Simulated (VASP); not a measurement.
The system is PrHRh3.

```
CELL_PARAMETERS angstrom
3.94541 0.00000 0.00000
0.00000 3.94541 0.00000
0.00000 0.00000 4.10411
ATOMIC_POSITIONS crystal
Pr 0.50000 0.50000 0.50000
H 0.00000 0.00000 0.00000
Rh 0.00000 0.00000 0.50000
Rh 0.50000 0.00000 0.00000
Rh 0.00000 0.50000 0.00000
```

The cell was generated, and may not be a known phase.

| Quantity | Value |
| --- | --- |
| Program | VASP 6.6.1 |
| Task | relaxation of cell and atoms |
| Functional | PBE |
| Potentials or basis | VASP PAW PBE potentials, release 64 (Pr_3, H, Rh_pv), 4f in core |
| Cutoff | 500 eV |
| k mesh | 4 × 4 × 4 |
| Occupations | gaussian, width 0.2 eV |
| Spin | no spin polarisation |

At the start: pressure 25.5 GPa; volume 12.78 Å³/atom.

Where does the relaxation end?

Over 7 steps the energy falls by 124.5 meV/atom and the volume is 14.42 Å³/atom (+12.8 %); space group P4/mmm (No. 123, to 0.1 Å) before, Pm-3m (No. 221, to 0.1 Å).

Step by step:
```tsv
step	energy change (eV)	largest force (eV/Å)	pressure (GPa)	volume (Å³)
1	0.0000	0.0000	25.45	63.89
2	0.1193	0.0000	-16.76	84.54
3	-0.6101	0.0000	-0.75	72.70
4	-0.6106	0.0000	-0.25	72.47
5	-0.6105	0.0000	0.12	72.29
6	-0.6184	0.0000	0.20	72.23
7	-0.6224	0.0000	0.46	72.09
```

Final structure:
```
Pr H Rh
1.0
     4.16668    0.00000    0.00000
     0.00000    4.16668    0.00000
     0.00000    0.00000    4.15217
Pr H Rh
1 1 3
Direct
  0.50000 0.50000 0.50000
  0.00000 0.00000 0.00000
  0.00000 0.00000 0.50000
  0.50000 0.00000 0.00000
  0.00000 0.50000 0.00000
```

Caveat: the k points lie up to 0.38 Å⁻¹ apart in the final cell, too coarse for converged energies and pressures of a metal.

Run time: the PBE cell relaxation behind this (5 atoms in its input) took 5.4 min of wall time on one MPI rank of Intel Xeon Platinum 8375C (Ice Lake). Launch command: `mpirun -np 1 vasp_std > vasp.out`. The host was shared with other jobs, which can slow a run.
